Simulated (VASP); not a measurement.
Mg2CdN2: single point with revPBE+D3(BJ)

The system is Mg2CdN2.

```
Mg Cd N
1.0
     3.55288    0.00000    0.00000
    -1.77644    3.07689    0.00000
     0.00000    0.00000    5.98383
Mg Cd N
2 1 2
Direct
  0.66667 0.33333 0.15344
  0.33333 0.66667 0.84656
  0.00000 0.00000 0.50000
  0.66667 0.33333 0.77223
  0.33333 0.66667 0.22777
```

```json
{
  "Program": "VASP 6.6.1",
  "Task": "single point",
  "Functional": "revPBE",
  "Dispersion": "D3(BJ)",
  "Potentials or basis": "VASP PAW PBE potentials, release 64 (Mg, Cd, N)",
  "Cutoff": "520 eV",
  "k mesh": "6 × 6 × 4",
  "Occupations": "gaussian, width 0.1 eV",
  "Spin": "no spin polarisation",
  "Dipole correction": "no",
  "k mesh for the DOS": "9 × 9 × 6",
  "Occupations for the DOS": "tetrahedron",
  "Further INCAR settings": "ALGO = Normal; EDIFF = 1e-06; NBANDS = 21"
}
```

```yaml
Valence_electrons_inside_the_program's_atomic_spheres: Mg 0.43; Cd 10.24; N 3.63
Dispersion_energy_per_atom: -0.610 eV
```

Levels at points of the mesh, in eV from the valence-band top:
```
           k point  band 10  band 11  band 12  band 13  band 14  band 15  band 16  band 17
(0.00, 0.00, 0.00)    -0.39    -0.39    -0.38    -0.38     0.32     4.23     6.92     9.07
(0.00, 0.00, 0.50)    -0.62    -0.62    -0.13    -0.13     2.96     2.97     7.68     8.97
```

Wall time 94 s on 1 thread of Intel Xeon 8481C (shared host), peak memory 0.25 GiB.
